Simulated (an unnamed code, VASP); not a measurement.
**One calculation of SnO2, two programs**

```xyz
12
Lattice="0.0000 0.0000 -3.2007 -4.7598 0.0000 0.0000 -0.7935 9.5201 0.0000" Properties=species:S:1:pos:R:3 pbc="T T T"
Sn   -2.3799    1.9183   -1.6004
Sn   -2.3799    6.6784   -1.6004
Sn    0.0000    4.2983   -3.2007
Sn    0.0000    9.0584   -3.2007
O    -3.3040    0.9947    0.0000
O    -3.3040    5.7547    0.0000
O    -0.9241    0.4619   -1.6004
O    -0.9241    5.2220   -1.6004
O    -3.8358    3.3747   -1.6004
O    -3.8358    8.1347   -1.6004
O    -1.4558    2.8420   -3.2007
O    -1.4558    7.6020   -3.2007
```

Alike in both runs: task single point; functional r2SCAN; k mesh 8 × 6 × 3; occupations gaussian, width 0.05 eV; no spin polarisation.

|  | VASP | unnamed code |
| --- | --- | --- |
| version | VASP 6.6.1 | unnamed code |
| potentials or method | VASP PAW PBE potentials, release 64 (Sn_d, O) | scalar-relativistic, plane waves, PAW |
| plane-wave cutoff (eV) | 520 | 500 |
| valence electrons in the cell | 104 | 104 |

VASP gave:

* gap on the k mesh at the Fermi level (eV): 0.26
* least direct gap on the mesh (eV): 0.26
* pressure (GPa): 10.1
* traceless stress, the component that is largest in VASP (GPa): 20.10
* rms of the force components (eV/Å): 4.377

Estimate the unnamed code's values.

gap on the k mesh at the Fermi level (eV): 0.24; least direct gap on the mesh (eV): 0.24; pressure (GPa): 9.9; traceless stress, the component that is largest in VASP (GPa): 21.03; rms of the force components (eV/Å): 4.700.

VASP's potentials were made for PBE, not for r2SCAN. Atom by atom the forces differ by 0.333 eV/Å (rms over components). With one functional, cell and mesh, what is left measures potentials, basis and numerics.

Time and hardware:

|  | VASP | unnamed code |
| --- | --- | --- |
| wall time | not given | 25 s |
| run on | 1 core | 2 threads |
| processor | virtual AMD Turin | Intel Xeon 6975P-C (Granite Rapids) |
| launch command | `mpirun -np 1 vasp_std > vasp.out` | `dft run input.yaml --threads 2 --pin off --max-ram 5120MiB --backend cpu --events-out ev --progress --plain --runs-dir out` |

Each run was timed once on a shared host, so it is rough. A time includes anything else that the run computed. The unnamed code was a development build.
